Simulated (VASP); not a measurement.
CaPd2S2:

```
Pd Ca S
1.0
     2.00453    3.47194    0.00000
    -2.00453    3.47194    0.00000
     0.00000    0.00000    6.63733
Pd Ca S
2 1 2
Direct
  0.33330 0.33340 0.37649
  0.66670 0.66660 0.62351
  0.00000 0.00000 0.00000
  0.33330 0.33340 0.74630
  0.66670 0.66660 0.25370
```

```yaml
Program: VASP 6.6.1
Task: relaxation of cell and atoms
Functional: r2SCAN
Potentials_or_basis: VASP PAW PBE potentials, release 64 (Pd, Ca_sv, S)
Cutoff: 550 eV
k_mesh: 8 × 8 × 5
Occupations: fermi-dirac, width 0.1 eV
Spin: no spin polarisation
```

At the start: pressure 1.1 GPa; volume 18.48 Å³/atom.

**Question.** Where does the relaxation end?

**Answer.** Over 13 steps the energy falls by 10.9 meV/atom; space group P-3m1 (No. 164, to 0.1 Å) before and after.

The path:
| step | energy change (eV) | largest force (eV/Å) | pressure (GPa) | volume (Å³) |
| --- | --- | --- | --- | --- |
| 1 | 0.0000 | 0.5767 | 1.10 | 92.39 |
| 2 | -0.0328 | 0.2111 | -1.20 | 94.10 |
| 3 | -0.0333 | 0.1659 | -1.50 | 94.34 |
| 4 | -0.0522 | 0.0566 | -0.27 | 92.71 |
| 5 | -0.0535 | 0.0200 | 0.18 | 92.17 |
| 6 | -0.0535 | 0.0173 | 0.22 | 92.13 |
| 7 | -0.0540 | 0.0291 | 0.00 | 92.31 |
| 8 | -0.0541 | 0.0326 | -0.07 | 92.37 |
| 9 | -0.0543 | 0.0292 | 0.01 | 92.30 |
| 10 | -0.0544 | 0.0263 | 0.07 | 92.25 |
| 11 | -0.0545 | 0.0173 | -0.05 | 92.37 |
| 12 | -0.0545 | 0.0145 | -0.08 | 92.41 |
| 13 | -0.0545 | 0.0064 | -0.02 | 92.35 |

Final structure:
```xyz
5
Lattice="1.9825 3.4339 0.0000 -1.9825 3.4339 0.0000 0.0000 0.0000 6.7827" Properties=species:S:1:pos:R:3 pbc="T T T"
Pd    0.0000    2.2893    2.5230
Pd    0.0001    4.5784    4.2597
Ca   -1.9825    3.4339    0.0000
S     0.0001    2.2892    5.1268
S     0.0000    4.5785    1.6560
```

Caveat: the PAW data sets were made with another functional, which shifts forces and pressure a little.

Cost: the r2SCAN cell relaxation behind this (5 atoms in its input) needed 45 min (wall time) on 4 MPI ranks of virtual AMD Turin. Launch command: `mpirun -np 4 vasp_std > vasp.out`. The host was shared with other jobs.
